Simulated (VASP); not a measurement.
**GeSe2: single point with PBE+D3(BJ)**

Slab: GeSe2, a slab with vacuum.

```
CELL_PARAMETERS angstrom
3.58521 0.00000 0.00000
-1.79261 3.10488 0.00000
0.00000 0.00000 32.00000
ATOMIC_POSITIONS crystal
Ge 0.00000 0.00000 0.50000
Se 0.33333 0.66667 0.54765
Se 0.66667 0.33333 0.45235
```

- Program: VASP 6.6.1
- Task: single point
- Functional: PBE
- Dispersion: D3(BJ)
- Potentials or basis: VASP PAW PBE potentials, release 64 (Ge_d, Se)
- Cutoff: 410 eV
- k mesh: 6 × 6 × 1
- Occupations: gaussian, width 0.1 eV
- Spin: no spin polarisation
- Dipole correction: yes
- Further INCAR settings: ALGO = Normal; EDIFF = 1e-06; NBANDS = 20; NELMDL = -8

* Largest force: 0.020 eV/Å
* Band gap on the k mesh: zero (band 13 reaches -3.75 eV, above the bottom of band 14 at -3.81 eV)
* Dispersion energy per atom: -0.254 eV
* Work function of the upper face: 5.54 eV
* Work function of the lower face: 5.54 eV

Forces in eV/Å, atoms in the order of the input:
```
Ge   0.000  0.000  0.000
Se   0.000  0.000  0.020
Se   0.000  0.000 -0.020
```

Levels at points of the mesh, in eV from the Fermi level:
```csv
k point,band 9,band 10,band 11,band 12,band 13,band 14,band 15,band 16,band 17,band 18
"(0.00, 0.00, 0.00)",-1.73,-0.56,-0.56,-0.12,-0.12,1.25,3.27,4.13,4.13,5.09
"(0.50, 0.00, 0.00)",-5.36,-2.95,-2.70,-1.25,-0.55,-0.07,3.96,4.92,5.25,5.42
```

It took 93 s on 1 thread of Intel Xeon 8259CL (shared host), peak memory 0.35 GiB.
